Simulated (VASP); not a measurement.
GaN, 4 atoms in the cell. The structure is hexagonal, space group P6_3/mmc (No. 194). The conventional cell has a = 2.937 Å, b = 2.937 Å, c = 4.982 Å, α = 90.00°, β = 90.00°, γ = 120.00°. Within 2.8 Å of Ga (site symmetry -3m) lie 6 N at 2.10 Å and 2 Ga at 2.49 Å. Within 2.8 Å of N (site symmetry -6m2) lie 6 Ga at 2.10 Å. 

| Property | Result |
| --- | --- |
| Program | VASP 6.6.1 |
| Task | single point |
| Functional | r2SCAN |
| Potentials or basis | VASP PAW PBE potentials, release 64 (Ga_d, N_h) |
| Cutoff | 1460 eV |
| k mesh | 9 × 9 × 4 |
| Occupations | gaussian, width 0.01 eV |
| Spin | no spin polarisation |
| Dipole correction | no |
| Further INCAR settings | ALGO = Normal; EDIFF = 1e-06; NBANDS = 26 |

Potentials or basis: VASP PAW PBE potentials, release 64 (Ga_d, N_h).

Run with:

```console
$ cat potpaw_PBE.64/Ga_d/POTCAR potpaw_PBE.64/N_h/POTCAR > POTCAR
$ cp INCAR.step1 INCAR
$ mpirun -np 1 vasp_std > vasp.out
$ cp INCAR.step2 INCAR
$ mpirun -np 1 vasp_std > vasp.out
```

Hardware: 1 thread of Intel(R) Xeon(R) Platinum 8488C (Sapphire Rapids) (shared host).

Problem. How long does it take, and how much memory?

Solution. Run time: 6.6 min on 1 thread of Intel(R) Xeon(R) Platinum 8488C (Sapphire Rapids), with other jobs on the host, peak memory 0.43 GiB. Counts: k points 36.
